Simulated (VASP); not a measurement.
A run of VASP 6.6.1 is set up as follows.

Contents of INCAR:

```
SYSTEM = Er2AlAs3
PREC     = Accurate       ! precision mode
ENCUT    = 500            ! plane-wave cutoff, eV
EDIFF    = 1E-6           ! SCF threshold, eV
ISMEAR   = 0              ! smearing method
SIGMA    = 0.1            ! smearing width, eV
LREAL    = .FALSE.        ! projectors in reciprocal space
LASPH    = .TRUE.         ! aspherical terms in the spheres
NELM     = 200            ! most SCF steps
ALGO     = Normal         ! electronic algorithm
ISIF     = 2              ! what is computed and relaxed
LWAVE    = .FALSE.        ! write WAVECAR
LCHARG   = .TRUE.         ! write CHGCAR
GGA      = PE             ! functional
LELF     = .TRUE.         ! ELF
LVHAR    = .TRUE.       
NBANDS   = 27             ! bands
GGA_COMPAT= .FALSE.      
LMAXMIX  = 6              ! l up to which the mixer works
```

KPOINTS

```
regular mesh
0
G
  4 4 2
  0 0 0
```

The input POSCAR:

```
Er2AlAs3
1.0
    3.9340869500      0.0000000000      0.0000000000
    0.0000000000      3.9340869500      0.0000000000
    0.0000000000      0.0000000000      8.6831660200
Er Al As
2 1 3
Direct
    0.0000000000      0.5000000000      0.7365000200
    0.5000000000      0.0000000000      0.2634999800
    0.0000000000      0.0000000000      0.0000000000
    0.5000000000      0.5000000000      0.0000000000
    0.0000000000      0.5000000000      0.3835000100
    0.5000000000      0.0000000000      0.6164999900
```

Potentials or basis: VASP PAW PBE potentials, release 64 (Er_3, Al, As), 4f in core.

Command:

```sh
$ cat potpaw_PBE.64/Er_3/POTCAR potpaw_PBE.64/Al/POTCAR potpaw_PBE.64/As/POTCAR > POTCAR
$ mpirun -np 1 vasp_std > vasp.out
```

**Question.** Predict the band gap on the k mesh.

**Answer.** Zero (bands 18 and 19 overlap by 1.80 eV).

**Question.** Estimate the pressure.

**Answer.** -1.8 GPa.

**Question.** Predict the largest force.

**Answer.** 1.359 eV/Å.

Stress tensor (GPa, compression positive):
```
-2.15  0.00  0.00
 0.00 -2.15  0.00
 0.00  0.00 -0.96
```

Caveat: the k points lie up to 0.40 Å⁻¹ apart, too coarse for converged energies and pressures of a metal; spin-orbit coupling is left out, which moves the levels of the heavy elements; the 4f electrons are frozen in the core, so they carry no moment and show no levels; forces of over 1 eV/Å act on the atoms, so gaps and moduli don't describe the material at rest. Spin polarisation is off, so any magnetic state and its effect on volume and gap are missing.

The PBE single point behind this (6 atoms in its input) needed 31 s of wall time on one MPI rank of AMD EPYC 9R45 (Zen 5). The host was shared with other jobs.
